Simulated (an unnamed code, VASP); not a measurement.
## Two plane-wave programs on CsCl

```
CELL_PARAMETERS angstrom
0.00000 3.90564 3.90564
3.90564 0.00000 3.90564
3.90564 3.90564 0.00000
ATOMIC_POSITIONS crystal
Cs 0.00000 0.00000 0.00000
Cl 0.25000 0.25000 0.25000
```

Alike in both runs: task single point; functional r2SCAN; k mesh 4 × 4 × 4; no spin polarisation.

|  | VASP | unnamed code |
| --- | --- | --- |
| version | VASP 6.6.1 | unnamed code |
| potentials or method | VASP PAW PBE potentials, release 64 (Cs_sv, Cl) | plane waves, PAW |
| plane-wave cutoff (eV) | 550 | 500 |
| occupations | gaussian, width 0.01 eV | fixed |
| valence electrons in the cell | 16 | 16 |

```tsv
	VASP	unnamed code	unnamed code less VASP
gap on the k mesh at the Fermi level (eV)	4.93	4.93	+0.006
```

VASP's potentials were made for PBE, not for r2SCAN.

Spin-orbit coupling is off throughout.

Run times:

|  | VASP | unnamed code |
| --- | --- | --- |
| wall time | not given | 6.6 s |
| run on | 1 core | 4 threads |
| processor | Intel Xeon 8259CL | Arm Neoverse V1 |
| launch command | `mpirun -np 1 vasp_std > vasp.out` | `dft run input.yaml --threads 4 --pin off --max-ram 3686MiB --backend cpu --events-out ev --progress --plain --runs-dir out` |

Each time is that of a single run on a shared host, so it is rough. A time includes anything else that the run computed. The unnamed code was a development build.
